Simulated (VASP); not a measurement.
Input of a VASP 6.6.1 run:

Contents of INCAR:

```
SYSTEM = H3C2N
PREC = Accurate ; ENCUT = 520
EDIFF = 1E-6 ; ISMEAR = -1
SIGMA = 0.05 ; LREAL = Auto
LASPH = .TRUE. ; NELM = 100
ALGO = Normal ; ISIF = 2
LWAVE = .FALSE. ; LCHARG = .FALSE.
GGA = PE ; IVDW = 12
NBANDS = 72
```

Contents of KPOINTS:

```
Automatic mesh
0
G
  1 1 1
  0 0 0
```

The input POSCAR:

```
H3C2N
1.0
    8.0517480000      0.0000000000      0.0000000000
    0.0000000000      8.0517480000      0.0000000000
    0.0000000000      0.0000000000      8.0517480000
C N H
12 6 18
Direct
    0.6956253474      0.3857547454      0.2666625930
    0.5760860871      0.4563853712      0.1482659418
    0.1746949855      0.6384948958      0.8656629591
    0.1166454787      0.6860622066      1.0298384897
    0.3322880945      0.0772751457      0.0943646026
    0.5068464636      0.0203434087      0.1156022270
    0.7916541849      0.2572733275      0.8444998527
    0.9355359855      0.2964449459      0.7426586128
    0.8113517711      0.8456424617      0.6438850297
    0.7757570157      0.7851587009      0.8015774960
    0.3122179184      0.6157048134      0.4820071368
    0.4094887222      0.7742666561      0.4942777643
    0.4687926150      0.4927998243      0.0558263870
    0.0673021560      0.7506320367      1.1506693950
    0.6429162959      0.0133387185      0.1477443159
    1.0238149530      0.3237557857      0.6295775774
    0.7713604549      0.7338158124      0.9335364197
    0.4534294913      0.9083120833      0.5100879958
    0.8238707918      0.4474183742      0.2623405502
    0.6339989776      0.4036887394      0.3896669394
    0.7326856230      0.2470395248      0.2389046453
    0.1982426673      0.5105847823      0.8629927315
    0.0637128733      0.6660417092      0.7880152235
    0.2711088325      0.7246997795      0.8204802237
    0.2363958733     -0.0083956925      0.0325022591
    0.2693576600      0.0970472499      0.2139411219
    0.3325116484      0.1987394538      0.0273853578
    0.8086939631      0.1089949661      0.8760209584
    0.7465335477      0.3587419775      0.9310649067
    0.6833174610      0.2309063821      0.7638713979
    0.8801070277      0.7252710840      0.5914740501
    0.7006304718      0.8959296789      0.5633310928
    0.8935575232      0.9496198838      0.6328687882
    0.1748067625      0.6514237654      0.5045115669
    0.3271711931      0.5510232064      0.3526190835
    0.3755706214      0.5489739619      0.5786196985
```

Potentials or basis: VASP PAW PBE potentials, release 64 (C, N, H).

The run is started by

```console
$ cat potpaw_PBE.64/C/POTCAR potpaw_PBE.64/N/POTCAR potpaw_PBE.64/H/POTCAR > POTCAR
$ mpirun -np 1 vasp_gam > vasp.out
```

What does it give for the dispersion energy per atom?

-0.045 eV.

Estimate the band gap on the k mesh.

5.49 eV.

Estimate the pressure.

-0.7 GPa.

Stress tensor (GPa, compression positive):
```
-1.28  1.53  0.17
 1.53 -1.92 -0.88
 0.17 -0.88  1.03
```

Caveat: the k points lie up to 0.78 Å⁻¹ apart; the atoms stand as in a frame of molecular dynamics.

Time and hardware: the PBE+D3(BJ) single point behind this (36 atoms in its input) took 1.7 min on one MPI rank of Intel Xeon Platinum 8259CL (Skylake/Cascade Lake). The host was shared with other jobs.
